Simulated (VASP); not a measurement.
# GaN (P6_3mc) in VASP: dielectric tensor with PBE

Aim: the dielectric tensor of GaN with PBE.

Program: VASP 6.6.1. These are calculated values, not measurements. Logs are shortened: lines on timing, memory, paths and dates and some standing lists are left out, and cuts for length are marked.

## (1) The cell of the first run

Symmetry: P6_3mc, No. 186, hexagonal system. Conventional cell: a = 3.212 Å, b = 3.212 Å, c = 10.357 Å, α = 90.00°, β = 90.00°, γ = 120.00°. Within 2.6 Å of Ga (site symmetry 3m) lie 4 N at 1.95 to 2.00 Å. Within 2.6 Å of Ga (site symmetry 3m) lie 3 N at 1.94 Å. N (site symmetry 3m) has 3 Ga at 1.95 Å within 2.6 Å. N (site symmetry 3m) has 4 Ga at 1.94 to 2.00 Å within 2.6 Å.

## (2) Dielectric tensor, PBE

Input file INCAR:

```
ALGO = Normal ; EDIFF = 1E-8
ENCUT = 520 ; GGA = PE
ISIF = 2 ; ISMEAR = 0
LASPH = True ; LCHARG = False
LEPSILON = True ; LREAL = False
LWAVE = False ; NELM = 80
PREC = Accurate ; SIGMA = 0.01
```

Input file KPOINTS:

```
k-points
0
Gamma
  6 6 2
```

Input file POSCAR:

```
GaN
1.0
    3.2115380000      0.0000000000      0.0000000000
   -1.6057690000      2.7812734932      0.0000000000
    0.0000000000      0.0000000000     10.3568400000
Ga N
4 4
Direct
    0.0000000000      0.0000000000      0.2858680000
    0.3333330000      0.6666670000      0.5373490000
    0.6666670000      0.3333330000      0.0373490000
    0.0000000000      0.0000000000      0.7858680000
    0.3333330000      0.6666670000      0.8437450000
    0.0000000000      0.0000000000      0.5930380000
    0.6666670000      0.3333330000      0.3437450000
    0.0000000000      0.0000000000      0.0930380000
```

Potentials or basis: VASP PAW PBE potentials, release 64 (Ga_d, N).

Launch:

```
$ cat potpaw_PBE.64/Ga_d/POTCAR potpaw_PBE.64/N/POTCAR > POTCAR
$ mpirun -np 1 vasp_std > vasp.out
```

OUTCAR:

```text
EDIFF = 1E-8
   ENCUT = 520
   GGA = PE
   ISIF = 2
   ISMEAR = 0
   LASPH = True
   LEPSILON = True
   LREAL = False
   NELM = 80
   PREC = Accurate

 ion  position               nearest neighbor table
   1  0.000  0.000  0.286-   7 1.95   7 1.95   7 1.95   8 2.00
   2  0.333  0.667  0.537-   6 1.94   6 1.94   6 1.94
   3  0.667  0.333  0.037-   8 1.94   8 1.94   8 1.94
   4  0.000  0.000  0.786-   5 1.95   5 1.95   5 1.95   6 2.00
   5  0.333  0.667  0.844-   4 1.95   4 1.95   4 1.95
   6  0.000  0.000  0.593-   2 1.94   2 1.94   2 1.94   4 2.00
   7  0.667  0.333  0.344-   1 1.95   1 1.95   1 1.95
   8  0.000  0.000  0.093-   3 1.94   3 1.94   3 1.94   1 2.00

  LATTYP: Found a hexagonal cell.
 ALAT       =     3.2115380000
 C/A-ratio  =     3.2248847748

  Lattice vectors:

 A1 = (   3.2115380000,   0.0000000000,   0.0000000000)
 A2 = (  -1.6057690000,   2.7812734932,   0.0000000000)
 A3 = (   0.0000000000,   0.0000000000,  10.3568400000)

Analysis of symmetry for initial positions (statically):
=====================================================================
 Subroutine PRICEL returns:
 Original cell was already a primitive cell.

 Routine SETGRP: Setting up the symmetry group for a
 hexagonal supercell.

 Subroutine GETGRP returns: Found 12 space group operations
 (whereof  6 operations were pure point group operations)
 out of a pool of 24 trial point group operations.

The static configuration has the point symmetry C_3v.
 The point group associated with its full space group is C_6v.

Analysis of symmetry for dynamics (positions and initial velocities):
=====================================================================
 Subroutine PRICEL returns:
 Original cell was already a primitive cell.

 Routine SETGRP: Setting up the symmetry group for a
 hexagonal supercell.

 Subroutine GETGRP returns: Found 12 space group operations
 (whereof  6 operations were pure point group operations)
 out of a pool of 24 trial point group operations.

The dynamic configuration has the point symmetry C_3v.
 The point group associated with its full space group is C_6v.

 Subroutine INISYM returns: Found 12 space group operations
 (whereof  6 operations are pure point group operations),
 and found     1 'primitive' translations

----------------------------------------------------------------------------------------

                                     Primitive cell

  volume of cell :      92.5090

  direct lattice vectors                    reciprocal lattice vectors
     3.211538000  0.000000000  0.000000000     0.311377290  0.179773762  0.000000000
    -1.605769000  2.781273493  0.000000000     0.000000000  0.359547525  0.000000000
     0.000000000  0.000000000 10.356840000     0.000000000  0.000000000  0.096554548

  length of vectors
     3.211538000  3.211538000 10.356840000     0.359547525  0.359547525  0.096554548

  position of ions in fractional coordinates (direct lattice)
     0.000000000  0.000000000  0.285868000
     0.333333000  0.666667000  0.537349000
     0.666667000  0.333333000  0.037349000
     0.000000000  0.000000000  0.785868000
     0.333333000  0.666667000  0.843745000
     0.000000000  0.000000000  0.593038000
     0.666667000  0.333333000  0.343745000
     0.000000000  0.000000000  0.093038000

  ion indices of the primitive-cell ions
   primitive index   ion index
                 1           1
                 2           2
                 3           3
                 4           4
                 5           5
                 6           6
                 7           7
                 8           8

[... 106 lines left out ...]
 cond. band min:       6.4941338044   @ k =   0.0000   0.0000   0.0000
 fundamental gap:      0.8139782551
 Fermi energy:         5.7560652632

 k-point     1 :       0.0000    0.0000    0.0000
  band No.  band energies     occupation
      1     -10.7088      2.00000
      2     -10.4198      2.00000
      3      -9.6161      2.00000
      4      -9.5198      2.00000
      5      -8.6997      2.00000
      6      -8.6997      2.00000
[... 633 lines left out ...]
     42      12.4673      0.00000
     43      13.4314      0.00000

  FORCE on cell =-STRESS in cart. coord.  units (eV):
  Direction    XX          YY          ZZ          XY          YZ          ZX
  --------------------------------------------------------------------------------------
  -------------------------------------------------------------------------------------
  Total       -1.5078304     -1.5078304      2.8296771      0.0000000     -0.0000000      0.0000000
  in kB      -26.1143399    -26.1143399     49.0076007      0.0000000     -0.0000000      0.0000000
  external PRESSURE =      -1.0736930 kB  Pullay stress =       0.0000000 kB

 VOLUME and BASIS-vectors are now :
 -----------------------------------------------------------------------------
  energy-cutoff  :      520.00
  volume of cell :       92.51
      direct lattice vectors                 reciprocal lattice vectors
     3.211538000  0.000000000  0.000000000     0.311377290  0.179773762  0.000000000
    -1.605769000  2.781273493  0.000000000     0.000000000  0.359547525  0.000000000
     0.000000000  0.000000000 10.356840000     0.000000000  0.000000000  0.096554548

 POSITION                                       TOTAL-FORCE (eV/Angst)
 -----------------------------------------------------------------------------------
      0.00000      0.00000      2.96069        -0.000000     -0.000000      0.025176
     -0.00000      1.85418      5.56524         0.000000     -0.000000     -0.139338
      1.60577      0.92709      0.38682        -0.000000      0.000000     -0.139338
      0.00000      0.00000      8.13911        -0.000000     -0.000000      0.025176
     -0.00000      1.85418      8.73853         0.000000      0.000000      0.327382
      0.00000      0.00000      6.14200         0.000000     -0.000000     -0.213219
      1.60577      0.92709      3.56011        -0.000000     -0.000000      0.327382
      0.00000      0.00000      0.96358        -0.000000      0.000000     -0.213219
 -----------------------------------------------------------------------------------
    total drift:                                0.000001      0.000002     -0.002182

  FREE ENERGIE OF THE ION-ELECTRON SYSTEM (eV)
  ---------------------------------------------------
  free  energy   TOTEN  =       -46.3369392516 eV

  energy  without entropy=      -46.3369392516  energy(sigma->0) =      -46.33693925

 HEAD OF MICROSCOPIC STATIC DIELECTRIC TENSOR (INDEPENDENT PARTICLE, excluding Hartree and local field effects)
 ------------------------------------------------------
           8.900478     0.000000     0.000000
           0.000000     8.900478     0.000000
           0.000000     0.000000    15.476313
 ------------------------------------------------------

 Free energy of the ion-electron system (eV)
  ---------------------------------------------------
  ---------------------------------------------------
  free energy    TOTEN  =        -2.10613441 eV

  energy without entropy =       -2.10613441

------------------------ aborting loop because EDIFF is reached ----------------------------------------

--------------------------------------- Ionic step        2  -------------------------------------------

------------------------ aborting loop because EDIFF is reached ----------------------------------------

--------------------------------------- Ionic step        3  -------------------------------------------

 Free energy of the ion-electron system (eV)
  ---------------------------------------------------
  ---------------------------------------------------
  free energy    TOTEN  =        -3.82917177 eV

  energy without entropy =       -3.82917177

------------------------ aborting loop because EDIFF is reached ----------------------------------------

 PIEZOELECTRIC TENSOR FIELD DIRECTION 3  (e Angst)
 -----------------------------------------------------------------------------
    -1.26106  0.00000 -0.00000           ( -0.35632  0.00000  0.00000)
     0.00000 -1.26106  0.00000           (  0.00000 -0.35632  0.00000)
     0.00000  0.00000  6.18945           (  0.00000  0.00000  0.07839)

 PIEZOELECTRIC TENSOR FIELD DIRECTION 3  (C/m^2)
 -----------------------------------------------------------------------------
    -0.21841  0.00000 -0.00000
     0.00000 -0.21841  0.00000
     0.00000  0.00000  1.07196

 MACROSCOPIC STATIC DIELECTRIC TENSOR (including local field effects in DFT)
 ------------------------------------------------------
           8.731274     0.000000     0.000000
           0.000000     8.731274     0.000000
           0.000000     0.000000    15.279751
 ------------------------------------------------------

 PIEZOELECTRIC TENSOR (including local field effects)  for field in x, y, z        (e  Angst)
          XX          YY          ZZ          XY          YZ          ZX
  --------------------------------------------------------------------------------
  x     0.00000     0.00000     0.00000     0.00000     0.00000    -0.68528
  y     0.00000    -0.00000     0.00000    -0.00000    -0.68527     0.00000
  z    -1.26106    -1.26106     6.18945     0.00000     0.00000     0.00000

 PIEZOELECTRIC TENSOR (including local field effects)  for field in x, y, z        (C/m^2)
          XX          YY          ZZ          XY          YZ          ZX
  --------------------------------------------------------------------------------
  x     0.00000     0.00000     0.00000     0.00000     0.00000    -0.11868
  y     0.00000    -0.00000     0.00000    -0.00000    -0.11868     0.00000
  z    -0.21841    -0.21841     1.07196     0.00000     0.00000     0.00000

 BORN EFFECTIVE CHARGES (including local field effects) (in |e|, cummulative output)
 ---------------------------------------------------------------------------------
 ion    1
    1     2.79997     0.00000    -0.00000
    2     0.00000     2.79997     0.00000
    3     0.00000    -0.00000     2.90697
 ion    2
    1     3.33171     0.00000     0.00000
    2     0.00000     3.33171     0.00000
    3     0.00000     0.00000     3.31904
 ion    3
    1     3.33171     0.00000     0.00000
    2     0.00000     3.33171     0.00000
    3     0.00000     0.00000     3.31904
 ion    4
    1     2.79997    -0.00000    -0.00000
    2     0.00000     2.79997     0.00000
    3     0.00000     0.00000     2.90697
 ion    5
    1    -3.45592     0.00000     0.00000
    2     0.00000    -3.45592     0.00000
    3     0.00000    -0.00000    -2.78040
 ion    6
    1    -2.67576     0.00000     0.00000
    2     0.00000    -2.67576     0.00000
    3     0.00000    -0.00000    -3.44561
 ion    7
    1    -3.45592     0.00000     0.00000
    2     0.00000    -3.45592     0.00000
    3     0.00000     0.00000    -2.78040
 ion    8
    1    -2.67576     0.00000     0.00000
    2     0.00000    -2.67576     0.00000
    3     0.00000     0.00000    -3.44561
```

It took 21 min on 1 thread of Intel Xeon (Emerald Rapids), shared host; peak memory 0.41 GiB.

What came out:

```yaml
Band_gap_on_the_k_mesh: 0.81 eV
Electronic_dielectric_tensor_diagonal: 8.73, 8.73, 15.28
Born_charges_mean_of_the_diagonal: Ga +2.84, +3.33 (each value once); N -3.23, -2.93 (each value once) e
```

Levels at points of the mesh, in eV from the valence-band top:
```
           k point  band 33  band 34  band 35  band 36  band 37  band 38  band 39  band 40
(0.00, 0.00, 0.00)    -0.57    -0.54    -0.54     0.00     0.81     3.31     3.51     3.57
(0.50, 0.00, 0.00)    -2.15    -1.93    -1.52    -0.75     1.94     2.44     4.70     4.74
(0.00, 0.00, 0.50)    -0.56    -0.56    -0.56    -0.56     2.25     2.25     3.62     3.62
(0.50, 0.00, 0.50)    -1.77    -1.77    -1.40    -1.40     2.48     2.48     4.49     4.49
```

Electronic dielectric tensor:
```
 8.73  0.00  0.00
 0.00  8.73  0.00
 0.00  0.00 15.28
```

Born effective charge tensors (e):
atom 1, Ga
```
2.80 0.00 0.00
0.00 2.80 0.00
0.00 0.00 2.91
```
atom 2, Ga
```
3.33 0.00 0.00
0.00 3.33 0.00
0.00 0.00 3.32
```
atom 3, Ga
```
3.33 0.00 0.00
0.00 3.33 0.00
0.00 0.00 3.32
```
atom 4, Ga
```
2.80 0.00 0.00
0.00 2.80 0.00
0.00 0.00 2.91
```
atom 5, N
```
-3.46  0.00  0.00
 0.00 -3.46  0.00
 0.00  0.00 -2.78
```
atom 6, N
```
-2.68  0.00  0.00
 0.00 -2.68  0.00
 0.00  0.00 -3.45
```
atom 7, N
```
-3.46  0.00  0.00
 0.00 -3.46  0.00
 0.00  0.00 -2.78
```
atom 8, N
```
-2.68  0.00  0.00
 0.00 -2.68  0.00
 0.00  0.00 -3.45
```
